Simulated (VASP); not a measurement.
Here is a VASP 6.6.1 calculation.

INCAR

```
SYSTEM = Sb
ALGO     = Normal         ! electronic algorithm
EDIFF    = 1E-8           ! SCF threshold, eV
ENCUT    = 520            ! plane-wave cutoff, eV
GGA      = PE             ! functional
ISIF     = 2              ! what is computed and relaxed
ISMEAR   = -1             ! smearing method
LASPH    = .True.         ! aspherical terms in the spheres
LCHARG   = .False.        ! write CHGCAR
LEFG     = .True.       
LREAL    = .False.        ! projectors in reciprocal space
LWAVE    = .False.        ! write WAVECAR
NBANDS   = 8              ! bands
NELM     = 80             ! most SCF steps
PREC     = Accurate       ! precision mode
SIGMA    = 0.05           ! smearing width, eV
```

The input KPOINTS:

```
k-points
0
Gamma
  13 13 13
  0 0 0
```

The input POSCAR:

```
Sb
1.0
    3.0757713835      0.0000000000      0.0000000000
    0.0000000000      3.0757713835      0.0000000000
    0.0000000000      0.0000000000      3.0757713835
Sb
1
Direct
    0.0000000000      0.0000000000      0.0000000000
```

Potentials or basis: VASP PAW PBE potentials, release 64 (Sb).

Run with:

```sh
$ cat potpaw_PBE.64/Sb/POTCAR > POTCAR
$ mpirun -np 1 vasp_std > vasp.out
```

(1) Predict the pressure.

Answers

(1) 1.8 GPa.

Caveat: without QUAD_EFG the Cq values of the log hold for a quadrupole moment of 1 mb, not for the nuclei.

Cost: the VASP run behind this needed 4.7 s on one MPI rank of Intel Xeon 6975P-C (Granite Rapids). The host was shared with other jobs.
